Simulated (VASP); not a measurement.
Wanted: the native input for a VASP 6.6.1 run.

| Item | Value |
| --- | --- |
| Task | single point |
| Functional | PBEsol |
| Potentials or basis | VASP PAW PBE potentials, release 64 (Ge_d, Sn_d) |
| Cutoff | 410 eV |
| k mesh | 6 × 6 × 3 |
| Occupations | fermi-dirac, width 0.05 eV |
| Spin | no spin polarisation |
| Dipole correction | no |
| Further INCAR settings | ALGO = Normal; EDIFF = 1e-06; NBANDS = 51 |

The structure of Sn5Ge lies in POSCAR:

```
Sn5Ge
1.0
    2.8377960000     -2.8377960000      0.0000000000
    0.0000000000      2.8377960000     -2.8377960000
    7.4546759979      7.4546759979      7.4546759979
Ge Sn
1 5
Direct
    0.0000000000      0.0000000000      0.9871330000
    0.0000000000      0.0000000000      0.1920210000
    0.3333330000      0.6666670000      0.3208970000
    0.3333330000      0.6666670000      0.5495570000
    0.6666670000      0.3333330000      0.6775810000
    0.6666670000      0.3333330000      0.8979240000
```

One way to write it, as run:

INCAR

```
PREC = Accurate
ENCUT = 410
EDIFF = 1E-6
ISMEAR = -1
SIGMA = 0.05
LREAL = False
LASPH = True
NELM = 120
ALGO = Normal
ISIF = 2
LWAVE = False
LCHARG = True
GGA = PS
LELF = True
LVHAR = True
NBANDS = 51
GGA_COMPAT = False
```

KPOINTS

```
Automatic mesh
0
Gamma
  6 6 3
```

Potentials or basis: VASP PAW PBE potentials, release 64 (Ge_d, Sn_d).

Launch:

```bash
$ cat potpaw_PBE.64/Ge_d/POTCAR potpaw_PBE.64/Sn_d/POTCAR > POTCAR
$ mpirun -np 1 vasp_std > vasp.out
```

Results of the run:

```yaml
Pressure: 2.7 GPa
Largest_force: 0.042 eV/Å
Band_gap_on_the_k_mesh: zero (bands 42 and 43 overlap by 2.22 eV)
```

Caveat: the PAW data sets were made with another functional, which shifts forces and pressure a little; spin-orbit coupling is left out, which moves the levels of the heavy elements.

It took 97 s on 1 thread of AMD EPYC 9R45 96-Core Processor (Zen 5) (shared host), peak memory 0.26 GiB.
